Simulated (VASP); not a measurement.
# B5Ru3 in VASP: a series of runs

The runs below take B5Ru3 through single point, relaxation of cell and atoms, with PBE.

Program: VASP 6.6.1. These are calculated values, not measurements. Logs are shortened: lines on timing, memory, paths and dates and some standing lists are left out, and cuts for length are marked.

### 1 The cell of the first run

Symmetry: P-6m2, No. 187, hexagonal system. The conventional cell has a = 2.918 Å, b = 2.918 Å, c = 10.108 Å, α = 90.00°, β = 90.00°, γ = 120.00°. Within 2.4 Å of B (site symmetry 3m) lie 3 B at 1.84 Å and 4 Ru at 2.19 to 2.21 Å. B (site symmetry 3m) has 3 B at 1.84 Å and 4 Ru at 2.19 to 2.21 Å within 2.4 Å. B (site symmetry -6m2) has 6 Ru at 2.21 Å within 2.9 Å. Ru (site symmetry 3m) has 7 B at 2.19 to 2.21 Å and 1 Ru at 2.86 Å within 2.9 Å. Ru (site symmetry -6m2) has 8 B at 2.19 to 2.21 Å within 2.9 Å.

### 2 Single point, PBE

INCAR

```
SYSTEM = B5Ru3
PREC = Accurate
ENCUT = 520
EDIFF = 1E-6
ISMEAR = 0
SIGMA = 0.1
LREAL = .False.
LASPH = .True.
NELM = 60
ALGO = Normal
ISIF = 2
LWAVE = .False.
LCHARG = .False.
GGA = PE
NBANDS = 38
```

KPOINTS

```
Automatic mesh
0
Gamma
  12 12 4
  0 0 0
```

POSCAR

```
B5Ru3
1.0
    2.9182089881      0.0000000000      0.0000000000
   -1.4591044941      2.5272431173      0.0000000000
    0.0000000000      0.0000000000     10.1075995307
B Ru
5 3
Direct
    0.3333333333      0.6666666667      0.6422579994
    0.6666666667      0.3333333333      0.7164380672
    0.3333333333      0.6666666667      0.3577420006
    0.6666666667      0.3333333333      0.2835619328
    0.0000000000      0.0000000000      0.0000000000
    0.3333333333      0.6666666667      0.8586354406
    0.3333333333      0.6666666667      0.1413645594
    0.6666666667      0.3333333333      0.5000000000
```

Potentials or basis: VASP PAW PBE potentials, release 64 (B, Ru_pv).

Command:

```bash
cat potpaw_PBE.64/B/POTCAR potpaw_PBE.64/Ru_pv/POTCAR > POTCAR
mpirun -np 1 vasp_std > vasp.out
```

OUTCAR:

```text
SYSTEM = B5Ru3
   PREC = Accurate
   ENCUT = 520
   EDIFF = 1E-6
   ISMEAR = 0
   LREAL = .False.
   LASPH = .True.
   NELM = 60
   ISIF = 2
   GGA = PE

 ion  position               nearest neighbor table
   1  0.333  0.667  0.642-   2 1.84   2 1.84   2 1.84   6 2.19   8 2.21   8 2.21   8 2.21
   2  0.667  0.333  0.716-   1 1.84   1 1.84   1 1.84   8 2.19   6 2.21   6 2.21   6 2.21
   3  0.333  0.667  0.358-   4 1.84   4 1.84   4 1.84   7 2.19   8 2.21   8 2.21   8 2.21
   4  0.667  0.333  0.284-   3 1.84   3 1.84   3 1.84   8 2.19   7 2.21   7 2.21   7 2.21
   5  0.000  0.000  0.000-   6 2.21   7 2.21   6 2.21   7 2.21   6 2.21   7 2.21
   6  0.333  0.667  0.859-   1 2.19   5 2.21   5 2.21   5 2.21   2 2.21   2 2.21   2 2.21   7 2.86

   7  0.333  0.667  0.141-   3 2.19   5 2.21   5 2.21   5 2.21   4 2.21   4 2.21   4 2.21   6 2.86

   8  0.667  0.333  0.500-   2 2.19   4 2.19   1 2.21   3 2.21   1 2.21   3 2.21   3 2.21   1 2.21

  LATTYP: Found a hexagonal cell.
 ALAT       =     2.9182089881
 C/A-ratio  =     3.4636311422

  Lattice vectors:

 A1 = (   2.9182089881,   0.0000000000,   0.0000000000)
 A2 = (  -1.4591044941,   2.5272431173,   0.0000000000)
 A3 = (   0.0000000000,   0.0000000000,  10.1075995307)

Analysis of symmetry for initial positions (statically):
=====================================================================
 Subroutine PRICEL returns:
 Original cell was already a primitive cell.

 Routine SETGRP: Setting up the symmetry group for a
 hexagonal supercell.

 Subroutine GETGRP returns: Found 12 space group operations
 (whereof 12 operations were pure point group operations)
 out of a pool of 24 trial point group operations.

The static configuration has the point symmetry D_3h.

Analysis of symmetry for dynamics (positions and initial velocities):
=====================================================================
 Subroutine PRICEL returns:
 Original cell was already a primitive cell.

 Routine SETGRP: Setting up the symmetry group for a
 hexagonal supercell.

 Subroutine GETGRP returns: Found 12 space group operations
 (whereof 12 operations were pure point group operations)
 out of a pool of 24 trial point group operations.

The dynamic configuration has the point symmetry D_3h.

 Subroutine INISYM returns: Found 12 space group operations
 (whereof 12 operations are pure point group operations),
 and found     1 'primitive' translations

----------------------------------------------------------------------------------------

                                     Primitive cell

  volume of cell :      74.5438

  direct lattice vectors                    reciprocal lattice vectors
     2.918208988  0.000000000  0.000000000     0.342675937  0.197844045  0.000000000
    -1.459104494  2.527243117  0.000000000     0.000000000  0.395688089  0.000000000
     0.000000000  0.000000000 10.107599531     0.000000000  0.000000000  0.098935459

  length of vectors
     2.918208988  2.918208988 10.107599531     0.395688089  0.395688089  0.098935459

  position of ions in fractional coordinates (direct lattice)
     0.333333333  0.666666667  0.642257999
     0.666666667  0.333333333  0.716438067
     0.333333333  0.666666667  0.357742001
     0.666666667  0.333333333  0.283561933
     0.000000000  0.000000000  0.000000000
     0.333333333  0.666666667  0.858635441
     0.333333333  0.666666667  0.141364559
     0.666666667  0.333333333  0.500000000

  ion indices of the primitive-cell ions
   primitive index   ion index
                 1           1
                 2           2
                 3           3
                 4           4
                 5           5
                 6           6
                 7           7
                 8           8

----------------------------------------------------------------------------------------

 KPOINTS: Automatic mesh

Automatic generation of k-mesh.
 Grid dimensions read from file:
 generate k-points for:   12   12    4

 Generating k-lattice:

  Cartesian coordinates                     Fractional coordinates (reciprocal lattice)
     0.028556328  0.016487004  0.000000000     0.083333333 -0.000000000  0.000000000
     0.000000000  0.032974007  0.000000000     0.000000000  0.083333333  0.000000000
     0.000000000  0.000000000  0.024733865     0.000000000  0.000000000  0.250000000

  Length of vectors
     0.032974007  0.032974007  0.024733865

  Shift w.r.t. Gamma in fractional coordinates (k-lattice)
     0.000000000  0.000000000  0.000000000

 Subroutine IBZKPT returns following result:
 ===========================================

 Found     57 irreducible k-points:

 Following reciprocal coordinates:
            Coordinates               Weight
  0.000000  0.000000  0.000000      1.000000
  0.083333  0.000000  0.000000      6.000000
  0.166667 -0.000000  0.000000      6.000000
  0.250000 -0.000000  0.000000      6.000000
  0.333333 -0.000000  0.000000      6.000000
  0.416667 -0.000000  0.000000      6.000000
[... 16 lines left out ...]
  0.250000 -0.000000  0.250000     12.000000
  0.333333 -0.000000  0.250000     12.000000
 [... further k-points ...]
   k-points           NKPTS =     57   k-points in BZ     NKDIM =     57   number of bands    NBANDS=     38
   number of dos      NEDOS =    301   number of ions     NIONS =      8
   total plane-waves  NPLWV =  46080
   dimension x,y,z NGX =    24 NGY =   24 NGZ =   80
   dimension x,y,z NGXF=    48 NGYF=   48 NGZF=  160
   ions per type =               5   3
   NGX,Y,Z   is equivalent  to a cutoff of  13.67, 13.67, 13.16 a.u.
   NGXF,Y,Z  is equivalent  to a cutoff of  27.34, 27.34, 26.32 a.u.
 SYSTEM =  B5Ru3
   PREC   = accura    normal or accurate (medium, high low for compatibility)
   ISTART =      0    job   : 0-new  1-cont  2-samecut
   ICHARG =      2    charge: 1-file 2-atom 10-const
   ISPIN  =      1    spin polarized calculation?
   LNONCOLLINEAR =      F non collinear calculations
   LSORBIT =      F    spin-orbit coupling
   LASPH  =      T    aspherical Exc in radial PAW
   ENCUT  =  520.0 eV  38.22 Ry    6.18 a.u.   5.43  5.43 18.79*2*pi/ulx,y,z
   NELM   =     60;   NELMIN=  2; NELMDL= -5     # of ELM steps
   EDIFF  = 0.1E-05   stopping-criterion for ELM
   LREAL  =      F    real-space projection
   EDIFFG = 0.1E-04   stopping-criterion for IOM
   NSW    =      0    number of steps for IOM
   IBRION =     -1    ionic relax: 0-MD 1-quasi-New 2-CG
   NFREE  =      0    steps in history (QN), initial steepest desc. (CG)
   ISIF   =      2    stress and relaxation
   ISYM   =      2    0-nonsym 1-usesym 2-fastsym
   POTIM  = 0.5000    time-step for ionic-motion
   TEBEG  =    0.0;   TEEND  =   0.0 temperature during run
   PSTRESS=    0.0 pullay stress
   NELECT =      57.0000    total number of electrons
   NUPDOWN=      -1.0000    fix difference up-down
   EMIN   =  10.00;   EMAX   =-10.00  energy-range for DOS
   EFERMI =   0.00;   METHOD = LEGACY
   ISMEAR =     0;   SIGMA  =   0.10  broadening in eV -4-tet -1-fermi 0-gaus
   EFERMI_NEDOS =   21; number of points for ismear=-14 and -15
   IALGO  =     38    algorithm
   IMIX   =      4    mixing-type and parameters
     AMIX     =   0.40;   BMIX     =  1.00
     AMIX_MAG =   1.60;   BMIX_MAG =  1.00
  volume/ion in A,a.u.               =       9.32        62.88
  Fermi-wavevector in a.u.,A,eV,Ry     =   1.497026  2.828969 30.491832  2.241086
  Thomas-Fermi vector in A             =   2.608967
   LORBIT       =      0    0 simple, 1 ext, 2 COOP (PROOUT), +10 PAW based schemes
   GGA     = PE    functional components
   LHFCALC =     F    Hartree Fock is set to
   AEXX    =    0.0000 exact exchange contribution
   IVDW    =     0    specifies the selected vdW correction
   LEPSILON=     F    determine dielectric tensor
   LRPA    =     F    only Hartree local field effects (RPA)
 non-spin polarized calculation
 Gauss-broadening in eV      SIGMA  =   0.10
  energy-cutoff  :      520.00
  volume of cell :       74.54
 maximum number of plane-waves:      2077
 NGX is ok and might be reduce to    24
   NGX = 11   NGY = 11   NGZ = 37

 number of electron      56.9999995 magnetization

 Free energy of the ion-electron system (eV)
  ---------------------------------------------------
  ext. energy  EPLUGINS =         0.00000000
  ---------------------------------------------------
  free energy    TOTEN  =       -63.25364851 eV

  energy without entropy =      -63.23794140  energy(sigma->0) =      -63.24579496

 E-fermi :  10.7323     XC(G=0): -13.2111

 val. band max:       10.7313584488   @ k =   0.2500   0.1667   0.0000
 cond. band min:      10.7365269361   @ k =   0.3333   0.2500   0.5000
 fundamental gap:      0.0051684872
 Fermi energy:        10.7322716631

 k-point     1 :       0.0000    0.0000    0.0000
  band No.  band energies     occupation
      1     -33.3895      2.00000
      2     -33.0616      2.00000
      3     -32.8949      2.00000
      4     -32.7761      2.00000
      5     -32.7761      2.00000
      6     -32.4296      2.00000
[... 30 lines left out ...]
     37      16.7433      0.00000
     38      16.7433      0.00000

 k-point     2 :       0.0833    0.0000    0.0000
  band No.  band energies     occupation
      1     -33.3856      2.00000
      2     -33.0575      2.00000
      3     -32.8913      2.00000
      4     -32.8014      2.00000
      5     -32.7822      2.00000
      6     -32.4551      2.00000
[... 30 lines left out ...]
     37      16.4754      0.00000
     38      16.7088      0.00000

 k-point     3 :       0.1667   -0.0000    0.0000
  band No.  band energies     occupation
      1     -33.3751      2.00000
      2     -33.0463      2.00000
      3     -32.8815      2.00000
      4     -32.8702      2.00000
      5     -32.7985      2.00000
      6     -32.5246      2.00000
[... 30 lines left out ...]
     37      16.1228      0.00000
     38      16.6609      0.00000

 k-point     4 :       0.2500   -0.0000    0.0000
  band No.  band energies     occupation
      1     -33.3607      2.00000
      2     -33.0311      2.00000
      3     -32.9630      2.00000
      4     -32.8682      2.00000
      5     -32.8209      2.00000
      6     -32.6185      2.00000
[... 30 lines left out ...]
     37      16.4309      0.00000
     38      16.5023      0.00000
[... 703 lines left out ...]
      4     -32.8701      2.00000
      5     -32.7986      2.00000
      6     -32.5246      2.00000
[... 30 lines left out ...]
     37      16.0880      0.00000
     38      16.6908      0.00000

 k-point    23 :       0.2500   -0.0000    0.2500
  band No.  band energies     occupation
      1     -33.3607      2.00000
      2     -33.0310      2.00000
      3     -32.9631      2.00000
      4     -32.8682      2.00000
      5     -32.8209      2.00000
      6     -32.6185      2.00000
[... 30 lines left out ...]
     37      16.4410      0.00000
     38      16.6248      0.00000

 k-point    24 :       0.3333   -0.0000    0.2500
  band No.  band energies     occupation
      1     -33.3463      2.00000
      2     -33.0550      2.00000
      3     -33.0156      2.00000
      4     -32.8549      2.00000
      5     -32.8431      2.00000
      6     -32.7112      2.00000
[... 30 lines left out ...]
     37      16.5524      0.00000
     38      16.9093      0.00000

 [... further k-points ...]

------------------------ aborting loop because EDIFF is reached ----------------------------------------

  FORCE on cell =-STRESS in cart. coord.  units (eV):
  Direction    XX          YY          ZZ          XY          YZ          ZX
  --------------------------------------------------------------------------------------
  -------------------------------------------------------------------------------------
  Total       -0.0199643     -0.0199643     -0.0071392      0.0000000      0.0000000     -0.0000000
  in kB       -0.4290939     -0.4290939     -0.1534443      0.0000000      0.0000000     -0.0000000
  external PRESSURE =      -0.3372107 kB  Pullay stress =       0.0000000 kB

 VOLUME and BASIS-vectors are now :
 -----------------------------------------------------------------------------
  energy-cutoff  :      520.00
  volume of cell :       74.54
      direct lattice vectors                 reciprocal lattice vectors
     2.918208988  0.000000000  0.000000000     0.342675937  0.197844045  0.000000000
    -1.459104494  2.527243117  0.000000000     0.000000000  0.395688089  0.000000000
     0.000000000  0.000000000 10.107599531     0.000000000  0.000000000  0.098935459

 POSITION                                       TOTAL-FORCE (eV/Angst)
 -----------------------------------------------------------------------------------
     -0.00000      1.68483      6.49169         0.000000      0.000000      0.002084
      1.45910      0.84241      7.24147         0.000000      0.000000     -0.006032
     -0.00000      1.68483      3.61591         0.000000      0.000000     -0.002084
      1.45910      0.84241      2.86613         0.000000      0.000000      0.006032
      0.00000      0.00000      0.00000         0.000000      0.000000      0.000000
     -0.00000      1.68483      8.67874        -0.000000      0.000000      0.003368
     -0.00000      1.68483      1.42886        -0.000000      0.000000     -0.003368
      1.45910      0.84241      5.05380         0.000000      0.000000      0.000000
 -----------------------------------------------------------------------------------
    total drift:                                0.000000     -0.000000     -0.000000

  FREE ENERGIE OF THE ION-ELECTRON SYSTEM (eV)
  ---------------------------------------------------
  free  energy   TOTEN  =       -63.2536485127 eV

  energy  without entropy=      -63.2379413991  energy(sigma->0) =      -63.24579496
```

It took 2.5 min on 1 thread of Intel Xeon Platinum 8175M at 2.50GHz (Skylake/Cascade Lake), shared host; peak memory 0.28 GiB.

Results:

```yaml
Free_energy: -63.2536 eV
Pressure: 0.0 GPa
Largest_force: 0.006 eV/Å
```

Forces on the atoms (eV/Å):
```
B    0.000  0.000  0.002
B    0.000  0.000 -0.006
B    0.000  0.000 -0.002
B    0.000  0.000  0.006
B    0.000  0.000  0.000
Ru   0.000  0.000  0.003
Ru   0.000  0.000 -0.003
Ru   0.000  0.000  0.000
```

### 3 Single point, PBE

This run uses another cell than the first one, of 9.27 Å³/atom, 0.995 times its volume.

INCAR

```
SYSTEM = B5Ru3
PREC = Accurate
ENCUT = 520
EDIFF = 1E-6
ISMEAR = 0
SIGMA = 0.1
LREAL = .False.
LASPH = .True.
NELM = 100
ALGO = Normal
ISIF = 2
LWAVE = .False.
LCHARG = .True.
GGA = PE
LELF = .True.
LVHAR = .True.
NBANDS = 38
```

KPOINTS

```
regular mesh
0
Gamma
  12 12 4
  0 0 0
```

POSCAR

```
B5Ru3
1.0
    2.9228541185      0.0000000000      0.0000000000
   -1.4614270592      2.5312659181      0.0000000000
    0.0000000000      0.0000000000     10.0276388354
B Ru
5 3
Direct
    0.3333333333      0.6666666667      0.6425964659
    0.6666666667      0.3333333333      0.7202573855
    0.3333333333      0.6666666667      0.3574035341
    0.6666666667      0.3333333333      0.2797426145
    0.6666666667      0.3333333333      0.0000000000
    0.3333333333      0.6666666667      0.1405821830
    0.3333333333      0.6666666667      0.8594178170
    0.6666666667      0.3333333333      0.5000000000
```

Potentials or basis: VASP PAW PBE potentials, release 64 (B, Ru_pv).

Command:

```bash
cat potpaw_PBE.64/B/POTCAR potpaw_PBE.64/Ru_pv/POTCAR > POTCAR
mpirun -np 1 vasp_std > vasp.out
```

Run time: 2.5 min. Hardware: 1 thread of Intel Xeon Platinum 8175M at 2.50GHz (Skylake/Cascade Lake), shared host; peak memory 0.27 GiB.

It converged, with:

- Free energy: -63.7044 eV
- Pressure: 0.0 GPa
- Largest force: 0.007 eV/Å

Forces in eV/Å, atoms in the order of the input:
```
B    0.000  0.000  0.001
B    0.000  0.000 -0.007
B    0.000  0.000 -0.001
B    0.000  0.000  0.007
B    0.000  0.000  0.000
Ru   0.000  0.000 -0.007
Ru   0.000  0.000  0.007
Ru   0.000  0.000  0.000
```

Levels at points of the mesh, in eV from the Fermi level:
```tsv
k point	band 27	band 28	band 29	band 30	band 31	band 32
(0.00, 0.00, 0.00)	-2.69	-1.49	-1.49	1.20	2.16	2.16
(0.50, 0.00, 0.00)	-1.06	-0.16	0.10	0.26	1.09	1.21
(0.00, 0.00, 0.50)	-2.23	-1.75	-1.75	1.17	2.47	2.47
(0.50, 0.00, 0.50)	-0.39	-0.30	0.08	0.62	0.99	1.26
```

### 4 Relaxation of cell and atoms, PBE

This run uses another cell than the first one, of 9.38 Å³/atom, 1.006 times its volume.

INCAR

```
SYSTEM = B5Ru3
ALGO = Normal
EDIFF = 1E-7
EDIFFG = -0.08
ENCUT = 600
GGA = PE
IBRION = 2
ISIF = 3
ISMEAR = 0
LASPH = .TRUE.
LCHARG = .FALSE.
LREAL = .FALSE.
LWAVE = .FALSE.
NELM = 100
NSW = 36
PREC = Accurate
SIGMA = 0.2
```

KPOINTS

```
k-points
0
G
  6 6 2
  0 0 0
```

POSCAR

```
B5Ru3
1.0
    2.9000000000      0.0000000000      0.0000000000
   -1.4500000000      2.5114736700      0.0000000000
    0.0000000000      0.0000000000     10.3000000000
B Ru
5 3
Direct
    0.3333333300      0.6666666700      0.6480000000
    0.6666666700      0.3333333300      0.7140000000
    0.3333333300      0.6666666700      0.3520000000
    0.6666666700      0.3333333300      0.2860000000
    0.0000000000      0.0000000000      0.0000000000
    0.3333333300      0.6666666700      0.8620000000
    0.3333333300      0.6666666700      0.1380000000
    0.6666666700      0.3333333300      0.5000000000
```

Command:

```bash
cat potpaw_PBE.64/B/POTCAR potpaw_PBE.64/Ru_pv/POTCAR > POTCAR
mpirun -np 1 vasp_std > vasp.out
```

It took 3.8 min on 1 thread of Intel Xeon Platinum 8175M at 2.50GHz (Skylake/Cascade Lake), shared host; peak memory 0.23 GiB.

Results (log left out):

```
Free energy                            : -63.3222 eV
Relaxed volume                         : 9.31 Å³/atom
Relaxed cell                           : a = 2.915 Å, b = 2.915 Å, c = 10.118 Å, α = 90.00°, β = 90.00°, γ = 120.00°
Space group after relaxing (to 0.05 Å) : P-6m2 (No. 187)
Energy gained by relaxing              : 13.8 meV/atom
Ionic steps                            : 7
Pressure after relaxing                : 0.0 GPa
Largest force after relaxing           : 0.035 eV/Å
```

Forces on the atoms (eV/Å):
```
B    0.000  0.000 -0.007
B    0.000  0.000 -0.034
B    0.000  0.000  0.007
B    0.000  0.000  0.034
B    0.000  0.000  0.000
Ru   0.000  0.000 -0.035
Ru   0.000  0.000  0.035
Ru   0.000  0.000  0.000
```

Stress tensor (GPa, compression positive):
```
-0.06  0.00  0.00
 0.00 -0.06  0.00
 0.00  0.00  0.02
```

The path:
| step | energy change (eV) | largest force (eV/Å) | pressure (GPa) | volume (Å³) |
| --- | --- | --- | --- | --- |
| 1 | 0.0000 | 0.7387 | -3.52 | 75.02 |
| 2 | -0.0466 | 0.6223 | 7.85 | 72.78 |
| 3 | -0.0761 | 0.6039 | 3.22 | 73.62 |
| 4 | -0.1073 | 0.1775 | -1.13 | 74.78 |
| 5 | -0.1084 | 0.1740 | -0.51 | 74.60 |
| 6 | -0.1105 | 0.0867 | 0.13 | 74.39 |
| 7 | -0.1107 | 0.0351 | -0.03 | 74.44 |

Final structure:
```
B Ru
1.0
     2.91465    0.00000    0.00000
    -1.45733    2.52416    0.00000
     0.00000    0.00000   10.11849
B Ru
5 3
Direct
  0.33333 0.66667 0.64261
  0.66667 0.33333 0.71649
  0.33333 0.66667 0.35739
  0.66667 0.33333 0.28351
  0.00000 0.00000 0.00000
  0.33333 0.66667 0.85896
  0.33333 0.66667 0.14104
  0.66667 0.33333 0.50000
```

Levels at points of the mesh, in eV from the Fermi level:
| k point | band 25 | band 26 | band 27 | band 28 | band 29 | band 30 | band 31 | band 32 | band 33 | band 34 |
| --- | --- | --- | --- | --- | --- | --- | --- | --- | --- | --- |
| (0.00, 0.00, 0.00) | -2.65 | -2.18 | -2.18 | -1.38 | -1.38 | 0.75 | 1.50 | 1.50 | 3.08 | 3.08 |
| (0.50, 0.00, 0.00) | -1.94 | -1.88 | -1.50 | -0.07 | 0.12 | 0.22 | 0.87 | 1.15 | 1.85 | 2.25 |
| (0.00, 0.00, 0.50) | -2.88 | -2.08 | -2.08 | -1.57 | -1.57 | 0.74 | 2.20 | 2.20 | 2.43 | 2.43 |
| (0.50, 0.00, 0.50) | -2.78 | -2.05 | -0.43 | 0.12 | 0.21 | 0.42 | 0.87 | 1.07 | 1.28 | 1.73 |

Caveat: the k points lie up to 0.41 Å⁻¹ apart in the final cell; the relaxation stopped at a loose force limit of 0.08 eV/Å, so its end isn't a converged minimum.

(Part 1 of 2 ends here.)
